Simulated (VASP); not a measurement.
Input of a VASP 6.6.1 run:

The input INCAR:

```
SYSTEM = HF
  PREC = Accurate
  ENCUT = 600
  EDIFF = 1E-6
  ISMEAR = 0
  SIGMA = 0.02
  LREAL = .False.
  LASPH = .True.
  NELM = 80
  ALGO = Normal
  ISIF = 3
  LWAVE = .False.
  LCHARG = .False.
  GGA = PE
  IBRION = 2
  NSW = 100
  EDIFFG = -0.01
```

The input KPOINTS:

```
regular mesh
0
Gamma
  10 10 6
  0 0 0
```

POSCAR

```
HF
1.0
    2.2153119591      0.0000000000      0.0000000000
    0.0000000000      2.2153119591      0.0000000000
    0.0000000000      0.0000000000      3.9234156163
H F
1 1
Direct
    0.5000000000      0.5000000000      0.0000000000
    0.0000000000      0.0000000000      0.0000000000
```

Potentials or basis: VASP PAW PBE potentials, release 64 (H, F).

Launch:

```bash
$ cat potpaw_PBE.64/H/POTCAR potpaw_PBE.64/F/POTCAR > POTCAR
$ mpirun -np 1 vasp_std > vasp.out
```

(1) Estimate the relaxed volume.

(2) What does it give for the relaxed cell?

(3) Estimate the space group after relaxing (to 0.05 Å).

(4) Predict the band gap on the k mesh.

## Answers

(1) 8.59 Å³/atom.

(2) a = 2.210 Å, b = 2.210 Å, c = 3.517 Å, α = 90.00°, β = 90.00°, γ = 90.00°.

(3) P4/mmm (No. 123).

(4) 2.94 eV, indirect (least direct gap 3.76 eV).

Time and hardware: the PBE cell relaxation behind this (2 atoms in its input) took 59 s of wall time on one MPI rank of Intel Xeon Platinum 8488C (Sapphire Rapids). The host was shared with other jobs.
